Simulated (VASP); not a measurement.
# MoS2 in VASP: settings compared

MoS2 is run at these levels: r2SCAN, PBEsol; tasks: single point, relaxation of cell and atoms.

Everything below comes from runs of VASP 6.6.1. Logs are shortened: lines on timing, memory, paths and dates and some standing lists are left out, and cuts for length are marked.

**1. The cell of the first run**

The cell holds a slab with vacuum, 3 atoms: a = 3.184 Å, b = 3.184 Å, c = 30.573 Å, α = 90.00°, β = 90.00°, γ = 120.00°.

**2. Single point, r2SCAN**

Contents of POSCAR:

```
MoS2
1.0
    3.1838772673      0.0000000000      0.0000000000
   -1.5919386337      2.7573185960      0.0000000000
    0.0000000000      0.0000000000     30.5725179208
Mo S
1 2
Direct
    0.3333333333      0.6666666667      0.2943820337
    0.6666666667      0.3333333333      0.3451609902
    0.6666666667      0.3333333333      0.2436030772
```

Contents of INCAR.step1:

```
  PREC = Accurate
  ENCUT = 520
  ISMEAR = 0
  SIGMA = 0.01
  LREAL = False
  LASPH = True
  NELM = 80
  LDIPOL = True
  IDIPOL = 3
  DIPOL = 0.5 0.5 0.294
  NBANDS = 20
  GGA = PE
  ALGO = Normal
  EDIFF = 1E-4
  LWAVE = True
  LCHARG = False
```

Contents of INCAR.step2:

```
  PREC = Accurate
  ENCUT = 520
  EDIFF = 1E-6
  ISMEAR = 0
  SIGMA = 0.01
  LREAL = False
  LASPH = True
  NELM = 80
  ALGO = Normal
  ISIF = 2
  LWAVE = False
  LCHARG = True
  LDIPOL = True
  IDIPOL = 3
  DIPOL = 0.5 0.5 0.294
  METAGGA = R2SCAN
  LMIXTAU = True
  LELF = True
  LVHAR = True
  LVACPOTAV = True
  NBANDS = 20
  ISTART = 1
```

Contents of KPOINTS:

```
Automatic mesh
0
Gamma
  12 12 1
```

Potentials or basis: VASP PAW PBE potentials, release 64 (Mo_sv, S).

Started as:

```console
$ cat potpaw_PBE.64/Mo_sv/POTCAR potpaw_PBE.64/S/POTCAR > POTCAR
$ cp INCAR.step1 INCAR
$ mpirun -np 1 vasp_std > vasp.out
$ cp INCAR.step2 INCAR
$ mpirun -np 1 vasp_std > vasp.out
```

OUTCAR:

```text
PREC = Accurate
   ENCUT = 520
   EDIFF = 1E-6
   ISMEAR = 0
   LREAL = False
   LASPH = True
   NELM = 80
   ISIF = 2
   METAGGA = R2SCAN
   ISTART = 1

 ion  position               nearest neighbor table
   1  0.333  0.667  0.294-   2 2.41   3 2.41   2 2.41   3 2.41   2 2.41   3 2.41
   2  0.667  0.333  0.345-   1 2.41   1 2.41   1 2.41
   3  0.667  0.333  0.244-   1 2.41   1 2.41   1 2.41

  LATTYP: Found a hexagonal cell.
 ALAT       =     3.1838772673
 C/A-ratio  =     9.6022915942

  Lattice vectors:

 A1 = (   3.1838772673,   0.0000000000,   0.0000000000)
 A2 = (  -1.5919386337,   2.7573185960,   0.0000000000)
 A3 = (   0.0000000000,   0.0000000000,  30.5725179208)

Analysis of symmetry for initial positions (statically):
=====================================================================
 Subroutine PRICEL returns:
 Original cell was already a primitive cell.

 Routine SETGRP: Setting up the symmetry group for a
 hexagonal supercell.

 Subroutine GETGRP returns: Found 12 space group operations
 (whereof  6 operations were pure point group operations)
 out of a pool of 24 trial point group operations.

The static configuration has the point symmetry C_3v.
 The point group associated with its full space group is D_3h.

Analysis of symmetry for dynamics (positions and initial velocities):
=====================================================================
 Subroutine PRICEL returns:
 Original cell was already a primitive cell.

 Routine SETGRP: Setting up the symmetry group for a
 hexagonal supercell.

 Subroutine GETGRP returns: Found 12 space group operations
 (whereof  6 operations were pure point group operations)
 out of a pool of 24 trial point group operations.

The dynamic configuration has the point symmetry C_3v.
 The point group associated with its full space group is D_3h.

 Subroutine INISYM returns: Found 12 space group operations
 (whereof  6 operations are pure point group operations),
 and found     1 'primitive' translations

----------------------------------------------------------------------------------------

                                     Primitive cell

  volume of cell :     268.3950

  direct lattice vectors                    reciprocal lattice vectors
     3.183877267  0.000000000  0.000000000     0.314082459  0.181335592  0.000000000
    -1.591938634  2.757318596  0.000000000     0.000000000  0.362671184  0.000000000
     0.000000000  0.000000000 30.572517921     0.000000000  0.000000000  0.032709115

  length of vectors
     3.183877267  3.183877267 30.572517921     0.362671184  0.362671184  0.032709115

  position of ions in fractional coordinates (direct lattice)
     0.333333333  0.666666667  0.294382034
     0.666666667  0.333333333  0.345160990
     0.666666667  0.333333333  0.243603077

  ion indices of the primitive-cell ions
   primitive index   ion index
                 1           1
                 2           2
                 3           3

----------------------------------------------------------------------------------------

 KPOINTS: Automatic mesh

Automatic generation of k-mesh.
 Grid dimensions read from file:
 generate k-points for:   12   12    1

 Generating k-lattice:

  Cartesian coordinates                     Fractional coordinates (reciprocal lattice)
     0.026173538  0.015111299  0.000000000     0.083333333  0.000000000  0.000000000
     0.000000000  0.030222599  0.000000000     0.000000000  0.083333333  0.000000000
     0.000000000  0.000000000  0.032709115     0.000000000  0.000000000  1.000000000

  Length of vectors
     0.030222599  0.030222599  0.032709115

  Shift w.r.t. Gamma in fractional coordinates (k-lattice)
     0.000000000  0.000000000  0.000000000

 Subroutine IBZKPT returns following result:
 ===========================================

 Found     19 irreducible k-points:

 Following reciprocal coordinates:
            Coordinates               Weight
  0.000000  0.000000  0.000000      1.000000
  0.083333  0.000000  0.000000      6.000000
  0.166667 -0.000000  0.000000      6.000000
  0.250000  0.000000  0.000000      6.000000
  0.333333  0.000000  0.000000      6.000000
  0.416667  0.000000  0.000000      6.000000
[... 11 lines left out ...]
  0.333333  0.250000  0.000000     12.000000
  0.333333  0.333333  0.000000      2.000000
   k-points           NKPTS =     19   k-points in BZ     NKDIM =     19   number of bands    NBANDS=     20
   number of dos      NEDOS =    301   number of ions     NIONS =      3
   total plane-waves  NPLWV = 138240
   dimension x,y,z NGX =    24 NGY =   24 NGZ =  240
   dimension x,y,z NGXF=    48 NGYF=   48 NGZF=  480
   ions per type =               1   2
   NGX,Y,Z   is equivalent  to a cutoff of  12.53, 12.53, 13.05 a.u.
   NGXF,Y,Z  is equivalent  to a cutoff of  25.06, 25.06, 26.10 a.u.
 SYSTEM =  unknown system
   PREC   = accura    normal or accurate (medium, high low for compatibility)
   ISTART =      1    job   : 0-new  1-cont  2-samecut
   ICHARG =      0    charge: 1-file 2-atom 10-const
   ISPIN  =      1    spin polarized calculation?
   LNONCOLLINEAR =      F non collinear calculations
   LSORBIT =      F    spin-orbit coupling
   LASPH  =      T    aspherical Exc in radial PAW
   ENCUT  =  520.0 eV  38.22 Ry    6.18 a.u.   5.92  5.92 56.84*2*pi/ulx,y,z
   NELM   =     80;   NELMIN=  2; NELMDL=  0     # of ELM steps
   EDIFF  = 0.1E-05   stopping-criterion for ELM
   LREAL  =      F    real-space projection
   EDIFFG = 0.1E-04   stopping-criterion for IOM
   NSW    =      0    number of steps for IOM
   IBRION =     -1    ionic relax: 0-MD 1-quasi-New 2-CG
   NFREE  =      0    steps in history (QN), initial steepest desc. (CG)
   ISIF   =      2    stress and relaxation
   ISYM   =      2    0-nonsym 1-usesym 2-fastsym
   POTIM  = 0.5000    time-step for ionic-motion
   TEBEG  =    0.0;   TEEND  =   0.0 temperature during run
   PSTRESS=    0.0 pullay stress
   NELECT =      26.0000    total number of electrons
   NUPDOWN=      -1.0000    fix difference up-down
   EMIN   =  10.00;   EMAX   =-10.00  energy-range for DOS
   EFERMI =   0.00;   METHOD = LEGACY
   ISMEAR =     0;   SIGMA  =   0.01  broadening in eV -4-tet -1-fermi 0-gaus
   EFERMI_NEDOS =   21; number of points for ismear=-14 and -15
   IALGO  =     38    algorithm
   IMIX   =      4    mixing-type and parameters
     AMIX     =   0.40;   BMIX     =  1.00
     AMIX_MAG =   1.60;   BMIX_MAG =  1.00
  volume/ion in A,a.u.               =      89.47       603.74
  Fermi-wavevector in a.u.,A,eV,Ry     =   0.751867  1.420823  7.691431  0.565304
  Thomas-Fermi vector in A             =   1.848947
   LORBIT       =      0    0 simple, 1 ext, 2 COOP (PROOUT), +10 PAW based schemes
   METAGGA = R2SCAN    functional components
   LHFCALC =     F    Hartree Fock is set to
   AEXX    =    0.0000 exact exchange contribution
   IVDW    =     0    specifies the selected vdW correction
   LEPSILON=     F    determine dielectric tensor
   LRPA    =     F    only Hartree local field effects (RPA)
 non-spin polarized calculation
 Gauss-broadening in eV      SIGMA  =   0.01
  energy-cutoff  :      520.00
  volume of cell :      268.40
 maximum number of plane-waves:      7273
 NGX is ok and might be reduce to    24
   NGX = 11   NGY = 11   NGZ =113

 dipolmoment           0.000000      0.000000      0.000000 electrons x Angstroem

 number of electron      25.9999999 magnetization

 dipolmoment           0.000000      0.000000     -0.000000 electrons x Angstroem

 Free energy of the ion-electron system (eV)
  ---------------------------------------------------
  ext. energy  EPLUGINS =         0.00000000
  ---------------------------------------------------
  free energy    TOTEN  =       -45.00108583 eV

  energy without entropy =      -45.00108583  energy(sigma->0) =      -45.00108583

 E-fermi :  -3.4421     XC(G=0):  -2.5239

 val. band max:       -3.5237418402   @ k =   0.0000   0.0000   0.0000
 cond. band min:      -1.8338153066   @ k =   0.3333   0.3333   0.0000
 fundamental gap:      1.6899265336
 Fermi energy:        -3.4420553875

 k-point     1 :       0.0000    0.0000    0.0000
  band No.  band energies     occupation
      1     -66.3873      2.00000
      2     -39.7993      2.00000
      3     -39.5910      2.00000
      4     -39.5910      2.00000
      5     -18.3608      2.00000
      6     -16.9585      2.00000
[... 12 lines left out ...]
     19       2.5576      0.00000
     20       2.7148      0.00000

 k-point     2 :       0.0833    0.0000    0.0000
  band No.  band energies     occupation
      1     -66.3846      2.00000
      2     -39.7938      2.00000
      3     -39.6184      2.00000
      4     -39.5972      2.00000
      5     -18.2540      2.00000
      6     -16.9169      2.00000
[... 12 lines left out ...]
     19       2.6942      0.00000
     20       2.8692      0.00000

 k-point     3 :       0.1667   -0.0000    0.0000
  band No.  band energies     occupation
      1     -66.3770      2.00000
      2     -39.7787      2.00000
      3     -39.6928      2.00000
      4     -39.6141      2.00000
      5     -17.9508      2.00000
      6     -16.7991      2.00000
[... 12 lines left out ...]
     19       3.0986      0.00000
     20       3.2838      0.00000

 k-point     4 :       0.2500    0.0000    0.0000
  band No.  band energies     occupation
      1     -66.3667      2.00000
      2     -39.7931      2.00000
      3     -39.7580      2.00000
      4     -39.6371      2.00000
      5     -17.5035      2.00000
      6     -16.6268      2.00000
[... 314 lines left out ...]
 k-point    18 :       0.3333    0.2500    0.0000
  band No.  band energies     occupation
      1     -66.3421      2.00000
      2     -39.9210      2.00000
      3     -39.7983      2.00000
      4     -39.7090      2.00000
      5     -16.2312      2.00000
      6     -16.1131      2.00000
[... 12 lines left out ...]
     19       5.1612      0.00000
     20       6.3935      0.00000

 k-point    19 :       0.3333    0.3333    0.0000
  band No.  band energies     occupation
      1     -66.3407      2.00000
      2     -39.8917      2.00000
      3     -39.8444      2.00000
      4     -39.7062      2.00000
      5     -16.1511      2.00000
      6     -16.0735      2.00000
[... 12 lines left out ...]
     19       4.5969      0.00000
     20       6.7057      0.00000

------------------------ aborting loop because EDIFF is reached ----------------------------------------

 vacuum level on the upper side and lower side of the slab       (xc-potential included)        -0.046        -0.043

  FORCE on cell =-STRESS in cart. coord.  units (eV):
  Direction    XX          YY          ZZ          XY          YZ          ZX
  --------------------------------------------------------------------------------------
  -------------------------------------------------------------------------------------
  Total        0.0116629      0.0116629     -0.0149130     -0.0000000      0.0000000      0.0000000
  in kB        0.0696216      0.0696216     -0.0890226     -0.0000000      0.0000000      0.0000000
  external PRESSURE =       0.0167402 kB  Pullay stress =       0.0000000 kB

 VOLUME and BASIS-vectors are now :
 -----------------------------------------------------------------------------
  energy-cutoff  :      520.00
  volume of cell :      268.40
      direct lattice vectors                 reciprocal lattice vectors
     3.183877267  0.000000000  0.000000000     0.314082459  0.181335592  0.000000000
    -1.591938634  2.757318596  0.000000000     0.000000000  0.362671184  0.000000000
     0.000000000  0.000000000 30.572517921     0.000000000  0.000000000  0.032709115

 POSITION                                       TOTAL-FORCE (eV/Angst)
 -----------------------------------------------------------------------------------
     -0.00000      1.83821      9.00000         0.000000     -0.000000      0.000000
      1.59194      0.91911     10.55244        -0.000000      0.000000      0.000963
      1.59194      0.91911      7.44756        -0.000000      0.000000     -0.000963
 -----------------------------------------------------------------------------------
    total drift:                               -0.000000     -0.000000      0.000077

  FREE ENERGIE OF THE ION-ELECTRON SYSTEM (eV)
  ---------------------------------------------------
  free  energy   TOTEN  =       -45.0010858279 eV

  energy  without entropy=      -45.0010858279  energy(sigma->0) =      -45.00108583

 vacuum level on the upper side and lower side of the slab         2.562         2.562
```

Wall time 10 min (1 thread of Intel Xeon Platinum 8259CL at 2.50GHz (Skylake/Cascade Lake), shared host); peak memory 0.43 GiB.

Results:

| Quantity | Value |
| --- | --- |
| Free energy | -45.0011 eV |
| Band gap on the k mesh | 1.69 eV (least direct gap 1.77 eV) |
| Ionisation potential of the upper face | 6.09 eV |

Levels at points of the mesh, in eV from the valence-band top:
```tsv
k point	band 9	band 10	band 11	band 12	band 13	band 14	band 15	band 16	band 17	band 18
(0.00, 0.00, 0.00)	-2.86	-1.91	-1.71	-1.71	0.00	2.89	2.89	3.15	3.15	5.97
(0.50, 0.00, 0.00)	-4.32	-3.43	-2.04	-1.17	-0.70	2.32	2.85	4.16	4.53	6.58
```

Caveat: the PAW data sets were made with another functional, which shifts forces and pressure a little.

**3. Relaxation of cell and atoms, PBEsol**

Contents of INCAR:

```
PREC     = Accurate       # precision mode
ENCUT    = 600            # plane-wave cutoff, eV
EDIFF    = 1E-6           # SCF threshold, eV
ISMEAR   = -1             # smearing method
SIGMA    = 0.02           # smearing width, eV
LREAL    = F              # projectors in reciprocal space
LASPH    = T              # aspherical terms in the spheres
NELM     = 100            # most SCF steps
ALGO     = Normal         # electronic algorithm
ISIF     = 3              # what is computed and relaxed
LWAVE    = F              # write WAVECAR
LCHARG   = F              # write CHGCAR
LDIPOL   = T            
IDIPOL   = 3            
DIPOL    = 0.5 0.5 0.294
GGA      = PS             # functional
IBRION   = 2              # ionic algorithm
NSW      = 80             # ionic steps
EDIFFG   = -0.005         # ionic threshold
```

KPOINTS is that of step 2.

Contents of POSCAR:

```
MoS2
1.0
    3.1851968054      0.0000000000      0.0000000000
   -1.5925984027      2.7584613495      0.0000000000
    0.0000000000      0.0000000000     30.5725179208
Mo S
1 2
Direct
    0.3333333333      0.6666666667      0.2943820337
    0.6666666667      0.3333333333      0.3454923977
    0.6666666667      0.3333333333      0.2432716697
```

Potentials or basis: VASP PAW PBE potentials, release 64 (Mo_sv, S).

Started as:

```console
$ cat potpaw_PBE.64/Mo_sv/POTCAR potpaw_PBE.64/S/POTCAR > POTCAR
$ mpirun -np 1 vasp_std > vasp.out
```

It took 17 min on 1 thread of Intel Xeon Platinum 8259CL at 2.50GHz (Skylake/Cascade Lake), shared host; peak memory 0.54 GiB.

The run converged. Its results:

```
Free energy                           : -23.4265 eV
Relaxed cell                          : a = 3.141 Å, b = 3.141 Å, c = 30.501 Å, α = 90.00°, β = 90.00°, γ = 120.00°
Space group after relaxing (to 0.1 Å) : P-6m2 (No. 187)
Energy gained by relaxing             : 8.5 meV/atom
Ionic steps                           : 14
Band gap on the k mesh                : 1.81 eV
```

Forces in eV/Å, atoms in the order of the input:
```
Mo   0.000  0.000  0.000
S    0.000  0.000  0.003
S    0.000  0.000 -0.003
```

The path:
```
step  energy change (eV)  largest force (eV/Å)  pressure (GPa)  volume (Å³)
   1              0.0000                0.3619           -0.89       268.62
   2              0.0561                1.1941            1.88       249.67
   3             -0.0226                0.1408           -0.02       261.78
   4             -0.0226                0.1512           -0.01       261.65
   5             -0.0254                0.0094            0.01       260.46
   6             -0.0254                0.0081            0.00       260.59
   7             -0.0254                0.0112            0.00       260.61
   8             -0.0254                0.0139            0.00       260.63
   9             -0.0254                0.0017           -0.02       260.73
  10             -0.0254                0.0072           -0.02       260.69
  11             -0.0254                0.0091           -0.01       260.67
  12             -0.0254                0.0022           -0.01       260.66
  13             -0.0254                0.0006           -0.01       260.66
  14             -0.0254                0.0026            0.00       260.56
```

Final structure:
```cif
data_structure
_symmetry_space_group_name_H-M 'P 1'
_symmetry_Int_Tables_number 1
_cell_length_a 3.1407
_cell_length_b 3.1407
_cell_length_c 30.5015
_cell_angle_alpha 90.000
_cell_angle_beta 90.000
_cell_angle_gamma 120.000
_cell_volume 260.56
loop_
_atom_site_label
_atom_site_type_symbol
_atom_site_fract_x
_atom_site_fract_y
_atom_site_fract_z
_atom_site_occupancy
Mo1 Mo 0.33333 0.66667 0.29438 1
S1 S 0.66667 0.33333 0.34547 1
S2 S 0.66667 0.33333 0.24329 1
```

Levels at points of the mesh, in eV from the valence-band top:
```csv
k point,band 10,band 11,band 12,band 13,band 14,band 15,band 16,band 17
"(0.00, 0.00, 0.00)",-1.85,-1.46,-1.46,-0.08,2.90,2.90,3.17,3.17
"(0.50, 0.00, 0.00)",-3.20,-1.93,-0.88,-0.66,2.41,2.92,3.97,4.49
```

Caveat: the relaxation moved the vacuum too, so the length across it says nothing of the material; the PAW data sets were made with another functional, which shifts forces and pressure a little.
